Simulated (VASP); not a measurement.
Set up this calculation in VASP 6.6.1, as the native input.

```
Task                   : single point
Functional             : PBE
Potentials or basis    : VASP PAW PBE potentials, release 64 (Al, N)
Cutoff                 : 600 eV
k mesh                 : 6 × 6 × 4
Occupations            : gaussian, width 0.01 eV
Spin                   : no spin polarisation
Dipole correction      : no
Further INCAR settings : ALGO = Normal; EDIFF = 1e-06; NBANDS = 16
```

The structure of AlN lies in POSCAR:

```
AlN
1.0
    3.1130000000      0.0000000000      0.0000000000
   -1.5565000000      2.6959400000      0.0000000000
    0.0000000000      0.0000000000      4.9810000000
Al N
2 2
Direct
    0.3333333333      0.6666666667      0.0000000000
    0.6666666667      0.3333333333      0.5000000000
    0.3333333333      0.6666666667      0.3800000000
    0.6666666667      0.3333333333      0.8800000000
```

The input as run:

INCAR

```
SYSTEM = AlN
PREC = Accurate ; ENCUT = 600
EDIFF = 1E-6 ; ISMEAR = 0
SIGMA = 0.01 ; LREAL = .FALSE.
LASPH = .TRUE. ; NELM = 120
ALGO = Normal ; ISIF = 2
LWAVE = .FALSE. ; LCHARG = .TRUE.
GGA = PE ; LELF = .TRUE.
LVHAR = .TRUE. ; NBANDS = 16
GGA_COMPAT = .FALSE.
```

KPOINTS

```
regular mesh
0
G
  6 6 4
  0 0 0
```

Potentials or basis: VASP PAW PBE potentials, release 64 (Al, N).

Command:

```sh
$ cat potpaw_PBE.64/Al/POTCAR potpaw_PBE.64/N/POTCAR > POTCAR
$ mpirun -np 1 vasp_std > vasp.out
```

Results of the run:

- Pressure: 3.3 GPa
- Largest force: 0.130 eV/Å
- Band gap on the k mesh: 4.22 eV

Caveat: the cell stands under pressure.

It took 16 s on 1 thread of Intel Xeon 8481C, with other jobs on the host, peak memory 0.17 GiB.
